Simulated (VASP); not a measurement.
# Mg3Ga3O8 (a cell with a defect) in VASP: a series of runs

Mg3Ga3O8 (a cell with a defect) is run at these levels: PBEsol; tasks: single point.

Program: VASP 6.6.1. These are calculated values, not measurements. Logs are shortened: lines on timing, memory, paths and dates and some standing lists are left out, and cuts for length are marked.

### Step 1. The cell of the first run

The cell holds a defect, 14 atoms: a = 5.911 Å, b = 5.911 Å, c = 5.911 Å, α = 60.00°, β = 60.00°, γ = 60.00°.

### Step 2. Single point, PBEsol

INCAR reads:

```
SYSTEM = Mg3Ga3O8
ALGO = Normal
EDIFF = 1E-6
ENCUT = 520
GGA = PS
GGA_COMPAT = .False.
ISIF = 2
ISMEAR = 0
LASPH = .True.
LCHARG = .False.
LREAL = .False.
LWAVE = .False.
NBANDS = 60
NELECT = 94.0
NELM = 120
PREC = Accurate
SIGMA = 0.01
```

KPOINTS reads:

```
Automatic mesh
0
Gamma
  2 2 2
  0.5 0.5 0.5
```

POSCAR reads:

```
Mg3Ga3O8
1.0
    0.0000000000      4.1799840000      4.1799840000
    4.1799840000      0.0000000000      4.1799840000
    4.1799840000      4.1799840000      0.0000000000
Mg Ga O
3 3 8
Direct
    0.1162590000      0.1263440000      0.1243550000
    0.8773460000      0.8653590000      0.8801290000
    0.5042400000      0.4968730000      0.5087630000
    0.4956740000      0.5026680000      0.0149240000
    0.4885640000      0.0063820000      0.5117780000
    0.9917840000      0.5211700000      0.5088310000
    0.2598760000      0.2594030000      0.2534620000
    0.2646640000      0.2632950000      0.7193110000
    0.2607620000      0.7152390000      0.2657510000
    0.7140370000      0.2676350000      0.2571540000
    0.7456020000      0.7454310000      0.2791410000
    0.7331410000      0.7437780000      0.7379540000
    0.7306590000      0.2824490000      0.7356800000
    0.2750500000      0.7391280000      0.7512850000
```

Potentials or basis: VASP PAW PBE potentials, release 64 (Mg, Ga_d, O).

Run with:

```console
$ cat potpaw_PBE.64/Mg/POTCAR potpaw_PBE.64/Ga_d/POTCAR potpaw_PBE.64/O/POTCAR > POTCAR
$ mpirun -np 1 vasp_std > vasp.out
```

OUTCAR:

```text
SYSTEM = Mg3Ga3O8
   EDIFF = 1E-6
   ENCUT = 520
   GGA = PS
   ISIF = 2
   ISMEAR = 0
   LASPH = .True.
   LREAL = .False.
   NELECT = 94.0
   NELM = 120
   PREC = Accurate

 ion  position               nearest neighbor table
   1  0.116  0.126  0.124-  10 1.94   8 1.96   7 1.96   9 1.99   3 3.45   3 3.47   3 3.53   2 3.57
                             2 3.59   2 3.65
   2  0.877  0.865  0.880-  14 1.92  11 1.93  12 1.97  13 2.01   3 3.45   3 3.45   3 3.47   1 3.57
                             1 3.59   1 3.65
   3  0.504  0.497  0.509-  13 1.90   8 1.98  10 2.02  14 2.03   9 2.04  11 2.05   4 2.93   5 2.94
                             6 2.96   6 2.96   5 2.98   4 2.98   2 3.45   1 3.45   2 3.45   1 3.47
   4  0.496  0.503  0.015-  10 1.93   9 1.94   7 2.00  12 2.01  14 2.03  13 2.10   3 2.93   3 2.98

   5  0.489  0.006  0.512-   8 1.95  12 1.98  14 2.02   7 2.04  10 2.04  11 2.07   3 2.94   3 2.98

   6  0.992  0.521  0.509-  12 1.90   9 1.95  11 1.99   8 2.03  13 2.09   7 2.16   3 2.96   3 2.96

   7  0.260  0.259  0.253-   1 1.96   4 2.00   5 2.04   6 2.16
   8  0.265  0.263  0.719-   5 1.95   1 1.96   3 1.98   6 2.03
   9  0.261  0.715  0.266-   4 1.94   6 1.95   1 1.99   3 2.04
  10  0.714  0.268  0.257-   4 1.93   1 1.94   3 2.02   5 2.04
  11  0.746  0.745  0.279-   2 1.93   6 1.99   3 2.05   5 2.07
  12  0.733  0.744  0.738-   6 1.90   2 1.97   5 1.98   4 2.01
  13  0.731  0.282  0.736-   3 1.90   2 2.01   6 2.09   4 2.10
  14  0.275  0.739  0.751-   2 1.92   5 2.02   3 2.03   4 2.03

  LATTYP: Found a face centered cubic cell.
 ALAT       =     8.3599680000

  Lattice vectors:

 A1 = (   0.0000000000,   4.1799840000,   4.1799840000)
 A2 = (   4.1799840000,   0.0000000000,   4.1799840000)
 A3 = (   4.1799840000,   4.1799840000,   0.0000000000)

Analysis of symmetry for initial positions (statically):
=====================================================================
 Subroutine PRICEL returns:
 Original cell was already a primitive cell.

 Routine SETGRP: Setting up the symmetry group for a
 face centered cubic supercell.

 Subroutine GETGRP returns: Found  1 space group operations
 (whereof  1 operations were pure point group operations)
 out of a pool of 48 trial point group operations.

The static configuration has the point symmetry C_1 .

Analysis of symmetry for dynamics (positions and initial velocities):
=====================================================================
 Subroutine PRICEL returns:
 Original cell was already a primitive cell.

 Routine SETGRP: Setting up the symmetry group for a
 face centered cubic supercell.

 Subroutine GETGRP returns: Found  1 space group operations
 (whereof  1 operations were pure point group operations)
 out of a pool of 48 trial point group operations.

The dynamic configuration has the point symmetry C_1 .

 Subroutine INISYM returns: Found  1 space group operations
 (whereof  1 operations are pure point group operations),
 and found     1 'primitive' translations

----------------------------------------------------------------------------------------

                                     Primitive cell

  volume of cell :     146.0676

  direct lattice vectors                    reciprocal lattice vectors
     0.000000000  4.179984000  4.179984000    -0.119617683  0.119617683  0.119617683
     4.179984000  0.000000000  4.179984000     0.119617683 -0.119617683  0.119617683
     4.179984000  4.179984000  0.000000000     0.119617683  0.119617683 -0.119617683

  length of vectors
     5.911390063  5.911390063  5.911390063     0.207183904  0.207183904  0.207183904

  position of ions in fractional coordinates (direct lattice)
     0.116259000  0.126344000  0.124355000
     0.877346000  0.865359000  0.880129000
     0.504240000  0.496873000  0.508763000
     0.495674000  0.502668000  0.014924000
     0.488564000  0.006382000  0.511778000
     0.991784000  0.521170000  0.508831000
     0.259876000  0.259403000  0.253462000
[... 26 lines left out ...]

 KPOINTS: Automatic mesh

Automatic generation of k-mesh.
 Grid dimensions read from file:
 generate k-points for:    2    2    2

 Generating k-lattice:

  Cartesian coordinates                     Fractional coordinates (reciprocal lattice)
    -0.059808841  0.059808841  0.059808841     0.500000000  0.000000000  0.000000000
     0.059808841 -0.059808841  0.059808841     0.000000000  0.500000000  0.000000000
     0.059808841  0.059808841 -0.059808841     0.000000000  0.000000000  0.500000000

  Length of vectors
     0.103591952  0.103591952  0.103591952

  Shift w.r.t. Gamma in fractional coordinates (k-lattice)
     0.500000000  0.500000000  0.500000000

 Subroutine IBZKPT returns following result:
 ===========================================

 Found     16 irreducible k-points:

 Following reciprocal coordinates:
            Coordinates               Weight
  0.250000  0.250000  0.250000      2.000000
  0.250000  0.000000  0.000000      2.000000
  0.000000  0.000000 -0.250000      2.000000
  0.000000  0.250000  0.000000      2.000000
 -0.250000  0.250000  0.250000      2.000000
  0.250000 -0.250000  0.250000      2.000000
[... 8 lines left out ...]
  0.000000  0.250000  0.500000      2.000000
  0.500000  0.250000  0.000000      2.000000
   k-points           NKPTS =     16   k-points in BZ     NKDIM =     16   number of bands    NBANDS=     60
   number of dos      NEDOS =    301   number of ions     NIONS =     14
   total plane-waves  NPLWV = 110592
   dimension x,y,z NGX =    48 NGY =   48 NGZ =   48
   dimension x,y,z NGXF=    96 NGYF=   96 NGZF=   96
   ions per type =               3   3   8
   NGX,Y,Z   is equivalent  to a cutoff of  13.50, 13.50, 13.50 a.u.
   NGXF,Y,Z  is equivalent  to a cutoff of  27.00, 27.00, 27.00 a.u.
 SYSTEM =  Mg3Ga3O8
   PREC   = accura    normal or accurate (medium, high low for compatibility)
   ISTART =      0    job   : 0-new  1-cont  2-samecut
   ICHARG =      2    charge: 1-file 2-atom 10-const
   ISPIN  =      1    spin polarized calculation?
   LNONCOLLINEAR =      F non collinear calculations
   LSORBIT =      F    spin-orbit coupling
   LASPH  =      T    aspherical Exc in radial PAW
   ENCUT  =  520.0 eV  38.22 Ry    6.18 a.u.  10.99 10.99 10.99*2*pi/ulx,y,z
   NELM   =    120;   NELMIN=  2; NELMDL= -5     # of ELM steps
   EDIFF  = 0.1E-05   stopping-criterion for ELM
   LREAL  =      F    real-space projection
   EDIFFG = 0.1E-04   stopping-criterion for IOM
   NSW    =      0    number of steps for IOM
   IBRION =     -1    ionic relax: 0-MD 1-quasi-New 2-CG
   NFREE  =      0    steps in history (QN), initial steepest desc. (CG)
   ISIF   =      2    stress and relaxation
   ISYM   =      2    0-nonsym 1-usesym 2-fastsym
   POTIM  = 0.5000    time-step for ionic-motion
   TEBEG  =    0.0;   TEEND  =   0.0 temperature during run
   PSTRESS=    0.0 pullay stress
   NELECT =      94.0000    total number of electrons
   NUPDOWN=      -1.0000    fix difference up-down
   EMIN   =  10.00;   EMAX   =-10.00  energy-range for DOS
   EFERMI =   0.00;   METHOD = LEGACY
   ISMEAR =     0;   SIGMA  =   0.01  broadening in eV -4-tet -1-fermi 0-gaus
   EFERMI_NEDOS =   21; number of points for ismear=-14 and -15
   IALGO  =     38    algorithm
   IMIX   =      4    mixing-type and parameters
     AMIX     =   0.40;   BMIX     =  1.00
     AMIX_MAG =   1.60;   BMIX_MAG =  1.00
  volume/ion in A,a.u.               =      10.43        70.41
  Fermi-wavevector in a.u.,A,eV,Ry     =   1.413404  2.670945 27.180487  1.997709
  Thomas-Fermi vector in A             =   2.535053
   LORBIT       =      0    0 simple, 1 ext, 2 COOP (PROOUT), +10 PAW based schemes
   GGA     = PS    functional components
   LHFCALC =     F    Hartree Fock is set to
   AEXX    =    0.0000 exact exchange contribution
   IVDW    =     0    specifies the selected vdW correction
   LEPSILON=     F    determine dielectric tensor
   LRPA    =     F    only Hartree local field effects (RPA)
 non-spin polarized calculation
 Gauss-broadening in eV      SIGMA  =   0.01
  energy-cutoff  :      520.00
  volume of cell :      146.07
 maximum number of plane-waves:      3931
 NGX is ok and might be reduce to    48
   NGX = 21   NGY = 21   NGZ = 21

 number of electron      93.9999999 magnetization

 Free energy of the ion-electron system (eV)
  ---------------------------------------------------
  ext. energy  EPLUGINS =         0.00000000
  ---------------------------------------------------
  free energy    TOTEN  =       -83.83430495 eV

  energy without entropy =      -83.83430495  energy(sigma->0) =      -83.83430495

 E-fermi :   3.1313     XC(G=0): -11.3804

 val. band max:        3.0419561273   @ k =   0.2500   0.2500   0.2500
 cond. band min:       7.1499456083   @ k =   0.2500   0.2500   0.2500
 fundamental gap:      4.1079894811
 Fermi energy:         3.1312756199

 k-point     1 :       0.2500    0.2500    0.2500
  band No.  band energies     occupation
      1     -15.3580      2.00000
      2     -14.3495      2.00000
      3     -13.7156      2.00000
      4     -13.6334      2.00000
      5     -13.5399      2.00000
      6     -13.3990      2.00000
[... 981 lines left out ...]
     58      14.0068      0.00000
     59      14.3335      0.00000
 [bands above 59 left out]

------------------------ aborting loop because EDIFF is reached ----------------------------------------

  FORCE on cell =-STRESS in cart. coord.  units (eV):
  Direction    XX          YY          ZZ          XY          YZ          ZX
  --------------------------------------------------------------------------------------
  -------------------------------------------------------------------------------------
  Total       10.6699474     11.7834023      9.5318348      0.0155937      0.3438939     -0.8519890
  in kB      117.0358751    129.2490716    104.5522139      0.1710433      3.7720830     -9.3452459
  external PRESSURE =     116.9457202 kB  Pullay stress =       0.0000000 kB

 VOLUME and BASIS-vectors are now :
 -----------------------------------------------------------------------------
  energy-cutoff  :      520.00
  volume of cell :      146.07
      direct lattice vectors                 reciprocal lattice vectors
     0.000000000  4.179984000  4.179984000    -0.119617683  0.119617683  0.119617683
     4.179984000  0.000000000  4.179984000     0.119617683 -0.119617683  0.119617683
     4.179984000  4.179984000  0.000000000     0.119617683  0.119617683 -0.119617683

 POSITION                                       TOTAL-FORCE (eV/Angst)
 -----------------------------------------------------------------------------------
      1.04792      1.00576      1.01408        -0.109547      0.236468      0.017848
      7.29611      7.34622      7.28448         0.822726     -0.305981      0.564806
      4.20354      4.23434      4.18464         0.134423     -0.565650      0.447967
      2.16353      2.13429      4.17305        -1.172524     -0.811066     -0.692273
      2.16590      4.18141      2.06887        -0.716692     -0.974857     -0.159863
      4.30539      6.27255      6.32412        -1.808597     -0.229183     -0.906493
      2.14377      2.14574      2.17058         0.699754      0.586065      0.066154
      4.10728      4.11300      2.20686         0.065699     -0.553710     -1.070210
      4.10052      2.20082      4.07967         0.481557     -0.675441      0.240370
      2.19361      4.05956      4.10337        -0.590139      0.191767     -0.213575
      4.28269      4.28341      6.23249         0.663236      0.304896      0.123666
      6.19362      6.14915      6.17350         0.739806      0.515614      0.170916
      4.25576      6.12927      4.23478         0.400764      2.027802      0.685942
      6.22990      4.29006      4.23925         0.389533      0.253277      0.724744
 -----------------------------------------------------------------------------------
    total drift:                                0.000225     -0.000036     -0.000421

  FREE ENERGIE OF THE ION-ELECTRON SYSTEM (eV)
  ---------------------------------------------------
  free  energy   TOTEN  =       -83.8343049502 eV

  energy  without entropy=      -83.8343049502  energy(sigma->0) =      -83.83430495
```

Wall time 4.3 min (1 thread of Intel Xeon (Emerald Rapids), shared host); peak memory 0.36 GiB.

Results:

```
Free energy   : -83.8343 eV
Largest force : 2.178 eV/Å
```

Forces in eV/Å, atoms in the order of the input:
```
Mg  -0.110  0.236  0.018
Mg   0.823 -0.306  0.565
Mg   0.134 -0.566  0.448
Ga  -1.173 -0.811 -0.692
Ga  -0.717 -0.975 -0.160
Ga  -1.809 -0.229 -0.906
O    0.700  0.586  0.066
O    0.066 -0.554 -1.070
O    0.482 -0.675  0.240
O   -0.590  0.192 -0.214
O    0.663  0.305  0.124
O    0.740  0.516  0.171
O    0.401  2.028  0.686
O    0.390  0.253  0.725
```

Caveat: the k points lie up to 0.65 Å⁻¹ apart; the cell carries a net charge on a neutralising background, which shifts energy and pressure; the cell is charged against a uniform background, so pressure and absolute levels hang on convention; the PAW data sets were made with another functional, which shifts forces and pressure a little.

### Step 3. Single point, PBEsol

INCAR reads:

```
ALGO = Normal
EDIFF = 1E-6
ENCUT = 520
GGA = PS
GGA_COMPAT = False
ISIF = 2
ISMEAR = -1
LASPH = True
LCHARG = False
LREAL = False
LWAVE = False
NBANDS = 60
NELECT = 94.0
NELM = 120
PREC = Accurate
SIGMA = 0.05
```

KPOINTS reads:

```
k-points
0
Gamma
  1 1 1
```

POSCAR is that of step 2.

Potentials or basis: VASP PAW PBE potentials, release 64 (Mg, Ga_d, O).

Run with:

```console
$ cat potpaw_PBE.64/Mg/POTCAR potpaw_PBE.64/Ga_d/POTCAR potpaw_PBE.64/O/POTCAR > POTCAR
$ mpirun -np 1 vasp_gam > vasp.out
```

Wall time 31 s (1 thread of Intel Xeon 8481C, shared host); peak memory 0.3 GiB.

It converged, with:

```
Free energy   : -76.0678 eV
Largest force : 2.069 eV/Å
```

Forces on the atoms (eV/Å):
```
Mg  -0.135  0.198  0.023
Mg   0.954 -0.179  0.693
Mg   0.122 -0.437  0.380
Ga  -1.149 -0.780 -0.864
Ga  -0.693 -1.013 -0.148
Ga  -1.796 -0.364 -0.914
O    0.682  0.810  0.220
O   -0.273 -0.781 -0.973
O    0.236 -0.551 -0.215
O   -0.513 -0.272 -0.376
O    0.995  0.765  0.293
O    0.408  0.276 -0.009
O    0.589  1.748  0.938
O    0.572  0.579  0.952
```

Levels at points of the mesh, in eV from the Fermi level:
```
           k point  band 44  band 45  band 46  band 47  band 48  band 49  band 50  band 51
(0.00, 0.00, 0.00)    -1.52    -1.50    -1.44    -1.23     1.50     3.68     3.78     5.49
```

Caveat: the k points lie up to 1.30 Å⁻¹ apart, too coarse for converged energies, forces and pressures; the cell carries a net charge on a neutralising background, which shifts energy and pressure; the cell is charged against a uniform background, so pressure and absolute levels hang on convention; the PAW data sets were made with another functional, which shifts forces and pressure a little.
